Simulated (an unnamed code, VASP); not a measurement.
**Ni: VASP beside the unnamed code**

```
Ni
1.0
     0.00000    2.46991    2.46991
     2.46991    0.00000    2.46991
     2.46991    2.46991    0.00000
Ni
2
Direct
  0.12500 0.12500 0.12500
  0.87500 0.87500 0.87500
```

Alike in both runs: functional LDA; k mesh 11 × 11 × 11; occupations fermi-dirac, width 0.05 eV; collinear spin.

The unnamed code relaxed the structure, and its values are those at the end. VASP's run is a single point on that final structure, the one shown.

```csv
,VASP,unnamed code
version,VASP 6.6.1,unnamed code
potentials or method,"VASP PAW LDA potentials, release 64 (Ni), cutoff 600 eV","plane waves (420 eV) with PAW, scalar-relativistic"
valence electrons in the cell,20,36
```

|  | VASP | unnamed code | unnamed code less VASP |
| --- | --- | --- | --- |
| pressure (GPa) | -0.3 | 0.0 | +0.36 |
| net moment per atom (μB) | 0.77 | 0.79 | +0.024 |
| size of the moment on the site where the two differ most (μB) | 0.76 | 0.81 | +0.048 |

LDA's correlation is that of Perdew and Zunger in VASP and of Perdew and Wang (1992) in the unnamed code. Site moments also hang on the region over which each program counts them. VASP's potentials hold 20 valence electrons a cell and the unnamed code's 36, so a difference there can come from the potentials and not from the codes.

How long it took:

|  | VASP | unnamed code |
| --- | --- | --- |
| wall time | not given | 6.3 s |
| run on | 1 core | 2 threads |
| processor | AMD EPYC 9R45 (Zen 5) | Intel Xeon 6975P-C (Granite Rapids) |
| launch command | `mpirun -np 1 vasp_std > vasp.out` | `dft run input.yaml --threads 2 --pin off --max-ram 5120MiB --backend cpu --events-out ev --progress --plain --runs-dir out` |

Each run was timed once on a shared host, so it is rough. The unnamed code's time covers its whole relaxation, of 4 steps. The unnamed code was a development build.
